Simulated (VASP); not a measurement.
# Ta3N5 (Cmcm) in VASP: single point with PBEsol

Aim: the single point of Ta3N5 with PBEsol.

Program: VASP 6.6.1. These are calculated values, not measurements. Logs are shortened: lines on timing, memory, paths and dates and some standing lists are left out, and cuts for length are marked.

## 1. The cell of the first run

It takes space group Cmcm (No. 63, orthorhombic). The conventional cell has a = 3.881 Å, b = 10.277 Å, c = 10.309 Å, α = 90.00°, β = 90.00°, γ = 90.00°. Ta (site symmetry m2m) has 6 N at 2.05 to 2.14 Å within 2.7 Å. Within 2.6 Å of Ta (site symmetry m) lie 6 N at 1.95 to 2.27 Å. N (site symmetry m) has 3 Ta at 1.95 to 2.05 Å and 3 N at 2.63 to 2.72 Å within 2.8 Å. Within 2.8 Å of N (site symmetry m) lie 4 Ta at 2.04 to 2.27 Å and 5 N at 2.70 to 2.74 Å. Within 2.7 Å of N (site symmetry m2m) lie 4 Ta at 2.06 to 2.23 Å and 4 N at 2.70 Å.

## 2. Single point, PBEsol

Input file INCAR:

```
SYSTEM = Ta3N5
PREC     = Accurate       ! precision mode
ENCUT    = 600            ! plane-wave cutoff, eV
EDIFF    = 1E-6           ! SCF threshold, eV
ISMEAR   = 0              ! smearing method
SIGMA    = 0.1            ! smearing width, eV
LREAL    = .FALSE.        ! projectors in reciprocal space
LASPH    = .TRUE.         ! aspherical terms in the spheres
NELM     = 120            ! most SCF steps
ALGO     = Normal         ! electronic algorithm
ISIF     = 2              ! what is computed and relaxed
LWAVE    = .FALSE.        ! write WAVECAR
LCHARG   = .FALSE.        ! write CHGCAR
GGA      = PS             ! functional
NBANDS   = 72             ! bands
GGA_COMPAT= .FALSE.
```

Input file KPOINTS:

```
regular mesh
0
G
  6 6 2
  0 0 0
```

Input file POSCAR:

```
Ta3N5
1.0
    1.9405724600     -5.1385182000      0.0000000000
    1.9405724600      5.1385182000      0.0000000000
    0.0000000000      0.0000000000     10.3094477900
Ta N
6 10
Direct
    0.1970116800      0.8029883200      0.2500000000
    0.8667314000      0.1332686000      0.4399350600
    0.1332686000      0.8667314000      0.5600649400
    0.1332686000      0.8667314000      0.9399350600
    0.8029883200      0.1970116800      0.7500000000
    0.8667314000      0.1332686000      0.0600649400
    0.0471147300      0.9528852700      0.3811550300
    0.6919051700      0.3080948300      0.5740857100
    0.3080948300      0.6919051700      0.4259142900
    0.6919051700      0.3080948300      0.9259142900
    0.2367819300      0.7632180700      0.7500000000
    0.3080948300      0.6919051700      0.0740857100
    0.0471147300      0.9528852700      0.1188449700
    0.9528852700      0.0471147300      0.8811550300
    0.7632180700      0.2367819300      0.2500000000
    0.9528852700      0.0471147300      0.6188449700
```

Potentials or basis: VASP PAW PBE potentials, release 64 (Ta_pv, N).

Launch:

```sh
cat potpaw_PBE.64/Ta_pv/POTCAR potpaw_PBE.64/N/POTCAR > POTCAR
mpirun -np 1 vasp_std > vasp.out
```

OUTCAR:

```text
SYSTEM = Ta3N5
   PREC = Accurate
   ENCUT = 600
   EDIFF = 1E-6
   ISMEAR = 0
   LREAL = .FALSE.
   LASPH = .TRUE.
   NELM = 120
   ISIF = 2
   GGA = PS

 ion  position               nearest neighbor table
   1  0.197  0.803  0.250-   7 2.05  13 2.05  15 2.06  15 2.06   9 2.14  12 2.14   2 3.26   2 3.26
                             6 3.26   6 3.26   4 3.26   3 3.26
   2  0.867  0.133  0.440-   7 1.95   9 2.04   9 2.04  16 2.05  15 2.23   8 2.27   3 3.01   1 3.26
                             1 3.26   5 3.26   3 3.33   3 3.33
   3  0.133  0.867  0.560-  16 1.95   8 2.04   8 2.04   7 2.05  11 2.23   9 2.27   2 3.01   5 3.26
                             5 3.26   1 3.26   2 3.33   2 3.33
   4  0.133  0.867  0.940-  14 1.95  10 2.04  10 2.04  13 2.05  11 2.23  12 2.27   6 3.01   5 3.26
                             5 3.26   1 3.26   6 3.33   6 3.33
   5  0.803  0.197  0.750-  14 2.05  16 2.05  11 2.06  11 2.06  10 2.14   8 2.14   3 3.26   3 3.26
                             4 3.26   4 3.26   6 3.26   2 3.26
   6  0.867  0.133  0.060-  13 1.95  12 2.04  12 2.04  14 2.05  15 2.23  10 2.27   4 3.01   1 3.26
                             1 3.26   5 3.26   4 3.33   4 3.33
   7  0.047  0.953  0.381-   2 1.95   3 2.05   1 2.05
   8  0.692  0.308  0.574-   3 2.04   3 2.04   5 2.14   2 2.27
   9  0.308  0.692  0.426-   2 2.04   2 2.04   1 2.14   3 2.27
  10  0.692  0.308  0.926-   4 2.04   4 2.04   5 2.14   6 2.27
  11  0.237  0.763  0.750-   5 2.06   5 2.06   4 2.23   3 2.23
  12  0.308  0.692  0.074-   6 2.04   6 2.04   1 2.14   4 2.27
  13  0.047  0.953  0.119-   6 1.95   4 2.05   1 2.05
  14  0.953  0.047  0.881-   4 1.95   6 2.05   5 2.05
  15  0.763  0.237  0.250-   1 2.06   1 2.06   6 2.23   2 2.23
  16  0.953  0.047  0.619-   3 1.95   2 2.05   5 2.05

  LATTYP: Found a base centered orthorhombic cell.
 ALAT       =     3.8811449200
 B/A-ratio  =     2.6479393612
 C/A-ratio  =     2.6562903480

  Lattice vectors:

 A1 = (   1.9405724600,  -5.1385182000,   0.0000000000)
 A2 = (   1.9405724600,   5.1385182000,   0.0000000000)
 A3 = (   0.0000000000,   0.0000000000,  10.3094477900)

Analysis of symmetry for initial positions (statically):
=====================================================================
 Subroutine PRICEL returns:
 Original cell was already a primitive cell.

 Routine SETGRP: Setting up the symmetry group for a
 base centered orthorhombic supercell.

 Subroutine GETGRP returns: Found  8 space group operations
 (whereof  4 operations were pure point group operations)
 out of a pool of  8 trial point group operations.

The static configuration has the point symmetry C_2h.
 The point group associated with its full space group is D_2h.

Analysis of symmetry for dynamics (positions and initial velocities):
=====================================================================
 Subroutine PRICEL returns:
 Original cell was already a primitive cell.

 Routine SETGRP: Setting up the symmetry group for a
 base centered orthorhombic supercell.

 Subroutine GETGRP returns: Found  8 space group operations
 (whereof  4 operations were pure point group operations)
 out of a pool of  8 trial point group operations.

The dynamic configuration has the point symmetry C_2h.
 The point group associated with its full space group is D_2h.

 Subroutine INISYM returns: Found  8 space group operations
 (whereof  4 operations are pure point group operations),
 and found     1 'primitive' translations

----------------------------------------------------------------------------------------

                                     Primitive cell

  volume of cell :     205.6048

  direct lattice vectors                    reciprocal lattice vectors
     1.940572460 -5.138518200  0.000000000     0.257655929 -0.097304316  0.000000000
     1.940572460  5.138518200  0.000000000     0.257655929  0.097304316  0.000000000
     0.000000000  0.000000000 10.309447790     0.000000000  0.000000000  0.096998406

  length of vectors
     5.492739823  5.492739823 10.309447790     0.275417334  0.275417334  0.096998406

  position of ions in fractional coordinates (direct lattice)
     0.197011680  0.802988320  0.250000000
     0.866731400  0.133268600  0.439935060
     0.133268600  0.866731400  0.560064940
     0.133268600  0.866731400  0.939935060
     0.802988320  0.197011680  0.750000000
     0.866731400  0.133268600  0.060064940
[... 8 lines left out ...]
     0.763218070  0.236781930  0.250000000
     0.952885270  0.047114730  0.618844970

  ion indices of the primitive-cell ions
   primitive index   ion index
                 1           1
                 2           2
                 3           3
                 4           4
                 5           5
                 6           6
[... 8 lines left out ...]
                15          15
                16          16

----------------------------------------------------------------------------------------

 KPOINTS: regular mesh

Automatic generation of k-mesh.
 Grid dimensions read from file:
 generate k-points for:    6    6    2

 Generating k-lattice:

  Cartesian coordinates                     Fractional coordinates (reciprocal lattice)
     0.042942655 -0.016217386  0.000000000     0.166666667  0.000000000  0.000000000
     0.042942655  0.016217386  0.000000000     0.000000000  0.166666667  0.000000000
     0.000000000  0.000000000  0.048499203     0.000000000  0.000000000  0.500000000

  Length of vectors
     0.045902889  0.045902889  0.048499203

  Shift w.r.t. Gamma in fractional coordinates (k-lattice)
     0.000000000  0.000000000  0.000000000

 Subroutine IBZKPT returns following result:
 ===========================================

 Found     26 irreducible k-points:

 Following reciprocal coordinates:
            Coordinates               Weight
  0.000000  0.000000  0.000000      1.000000
  0.166667  0.000000  0.000000      4.000000
  0.333333  0.000000  0.000000      4.000000
  0.500000  0.000000  0.000000      2.000000
  0.166667  0.166667  0.000000      2.000000
  0.333333  0.166667  0.000000      4.000000
[... 16 lines left out ...]
  0.333333  0.333333  0.500000      2.000000
  0.500000  0.333333  0.500000      4.000000
 [... further k-points ...]
   k-points           NKPTS =     26   k-points in BZ     NKDIM =     26   number of bands    NBANDS=     72
   number of dos      NEDOS =    301   number of ions     NIONS =     16
   total plane-waves  NPLWV = 193536
   dimension x,y,z NGX =    48 NGY =   48 NGZ =   84
   dimension x,y,z NGXF=    96 NGYF=   96 NGZF=  168
   ions per type =               6  10
   NGX,Y,Z   is equivalent  to a cutoff of  14.53, 14.53, 13.55 a.u.
   NGXF,Y,Z  is equivalent  to a cutoff of  29.06, 29.06, 27.09 a.u.
 SYSTEM =  Ta3N5
   PREC   = accura    normal or accurate (medium, high low for compatibility)
   ISTART =      0    job   : 0-new  1-cont  2-samecut
   ICHARG =      2    charge: 1-file 2-atom 10-const
   ISPIN  =      1    spin polarized calculation?
   LNONCOLLINEAR =      F non collinear calculations
   LSORBIT =      F    spin-orbit coupling
   LASPH  =      T    aspherical Exc in radial PAW
   ENCUT  =  600.0 eV  44.10 Ry    6.64 a.u.  10.97 10.97 20.59*2*pi/ulx,y,z
   NELM   =    120;   NELMIN=  2; NELMDL= -5     # of ELM steps
   EDIFF  = 0.1E-05   stopping-criterion for ELM
   LREAL  =      F    real-space projection
   EDIFFG = 0.1E-04   stopping-criterion for IOM
   NSW    =      0    number of steps for IOM
   IBRION =     -1    ionic relax: 0-MD 1-quasi-New 2-CG
   NFREE  =      0    steps in history (QN), initial steepest desc. (CG)
   ISIF   =      2    stress and relaxation
   ISYM   =      2    0-nonsym 1-usesym 2-fastsym
   POTIM  = 0.5000    time-step for ionic-motion
   TEBEG  =    0.0;   TEEND  =   0.0 temperature during run
   PSTRESS=    0.0 pullay stress
   NELECT =     116.0000    total number of electrons
   NUPDOWN=      -1.0000    fix difference up-down
   EMIN   =  10.00;   EMAX   =-10.00  energy-range for DOS
   EFERMI =   0.00;   METHOD = LEGACY
   ISMEAR =     0;   SIGMA  =   0.10  broadening in eV -4-tet -1-fermi 0-gaus
   EFERMI_NEDOS =   21; number of points for ismear=-14 and -15
   IALGO  =     38    algorithm
   IMIX   =      4    mixing-type and parameters
     AMIX     =   0.40;   BMIX     =  1.00
     AMIX_MAG =   1.60;   BMIX_MAG =  1.00
  volume/ion in A,a.u.               =      12.85        86.72
  Fermi-wavevector in a.u.,A,eV,Ry     =   1.352747  2.556320 24.897618  1.829923
  Thomas-Fermi vector in A             =   2.480060
   LORBIT       =      0    0 simple, 1 ext, 2 COOP (PROOUT), +10 PAW based schemes
   GGA     = PS    functional components
   LHFCALC =     F    Hartree Fock is set to
   AEXX    =    0.0000 exact exchange contribution
   IVDW    =     0    specifies the selected vdW correction
   LEPSILON=     F    determine dielectric tensor
   LRPA    =     F    only Hartree local field effects (RPA)
 non-spin polarized calculation
 Gauss-broadening in eV      SIGMA  =   0.10
  energy-cutoff  :      600.00
  volume of cell :      205.60
 maximum number of plane-waves:      6912
 NGX is ok and might be reduce to    48

 number of electron     116.0000009 magnetization

 Free energy of the ion-electron system (eV)
  ---------------------------------------------------
  ext. energy  EPLUGINS =         0.00000000
  ---------------------------------------------------
  free energy    TOTEN  =      -179.41491769 eV

  energy without entropy =     -179.41491769  energy(sigma->0) =     -179.41491769

 E-fermi :   4.2221     XC(G=0): -11.3954

 val. band max:        3.7198830868   @ k =   0.1667   0.1667   0.0000
 cond. band min:       4.9140865065   @ k =   0.5000   0.5000   0.0000
 fundamental gap:      1.1942034197
 Fermi energy:         4.2220513768

 k-point     1 :       0.0000    0.0000    0.0000
  band No.  band energies     occupation
      1     -31.1201      2.00000
      2     -31.0993      2.00000
      3     -31.0719      2.00000
      4     -30.9594      2.00000
      5     -30.9535      2.00000
      6     -30.9515      2.00000
[... 62 lines left out ...]
     69       7.5930      0.00000
     70       7.7058      0.00000
[... 1677 lines left out ...]
     69       7.5669      0.00000
     70       7.5669      0.00000

 [... further k-points ...]

 [bands above 70 left out]

------------------------ aborting loop because EDIFF is reached ----------------------------------------

  FORCE on cell =-STRESS in cart. coord.  units (eV):
  Direction    XX          YY          ZZ          XY          YZ          ZX
  --------------------------------------------------------------------------------------
  -------------------------------------------------------------------------------------
  Total       -2.9657892     -3.0763477     -3.9810092      0.0000000      0.0000000      0.0000000
  in kB      -23.1109448    -23.9724729    -31.0220573      0.0000000      0.0000000      0.0000000
  external PRESSURE =     -26.0351583 kB  Pullay stress =       0.0000000 kB

 VOLUME and BASIS-vectors are now :
 -----------------------------------------------------------------------------
  energy-cutoff  :      600.00
  volume of cell :      205.60
      direct lattice vectors                 reciprocal lattice vectors
     1.940572460 -5.138518200  0.000000000     0.257655929 -0.097304316  0.000000000
     1.940572460  5.138518200  0.000000000     0.257655929  0.097304316  0.000000000
     0.000000000  0.000000000 10.309447790     0.000000000  0.000000000  0.096998406

 POSITION                                       TOTAL-FORCE (eV/Angst)
 -----------------------------------------------------------------------------------
      1.94057      3.11382      2.57736         0.000000     -0.159465      0.000000
      1.94057     -3.76891      4.53549         0.000000      0.162340      0.080387
      1.94057      3.76891      5.77396         0.000000     -0.162340     -0.080387
      1.94057      3.76891      9.69021         0.000000     -0.162340      0.080387
      1.94057     -3.11382      7.73209         0.000000      0.159465      0.000000
      1.94057     -3.76891      0.61924         0.000000      0.162340     -0.080387
[... 8 lines left out ...]
      1.94057     -2.70510      2.57736         0.000000     -0.031684      0.000000
      1.94057     -4.65432      6.37995         0.000000      0.016882      0.090029
 -----------------------------------------------------------------------------------
    total drift:                                0.000000     -0.000000     -0.000000

  FREE ENERGIE OF THE ION-ELECTRON SYSTEM (eV)
  ---------------------------------------------------
  free  energy   TOTEN  =      -179.4149176945 eV

  energy  without entropy=     -179.4149176945  energy(sigma->0) =     -179.41491769
```

Run time: 18 min. Hardware: 1 thread of Oxide Virtual Turin-like, shared host; peak memory 0.61 GiB.

What came out:

```
Free energy            : -179.4149 eV
Pressure               : -2.6 GPa
Largest force          : 0.181 eV/Å
Band gap on the k mesh : 1.19 eV (least direct gap 1.41 eV)
```

Forces on the atoms (eV/Å):
```
Ta   0.000 -0.159  0.000
Ta   0.000  0.162  0.080
Ta   0.000 -0.162 -0.080
Ta   0.000 -0.162  0.080
Ta   0.000  0.159  0.000
Ta   0.000  0.162 -0.080
N    0.000 -0.017 -0.090
N    0.000 -0.016 -0.015
N    0.000  0.016  0.015
N    0.000 -0.016  0.015
N    0.000  0.032  0.000
N    0.000  0.016 -0.015
N    0.000 -0.017  0.090
N    0.000  0.017 -0.090
N    0.000 -0.032  0.000
N    0.000  0.017  0.090
```

Stress tensor (GPa, compression positive):
```
-2.31  0.00  0.00
 0.00 -2.40  0.00
 0.00  0.00 -3.10
```

Caveat: the PAW data sets were made with another functional, which shifts forces and pressure a little; spin-orbit coupling is left out, which moves the levels of the heavy elements.
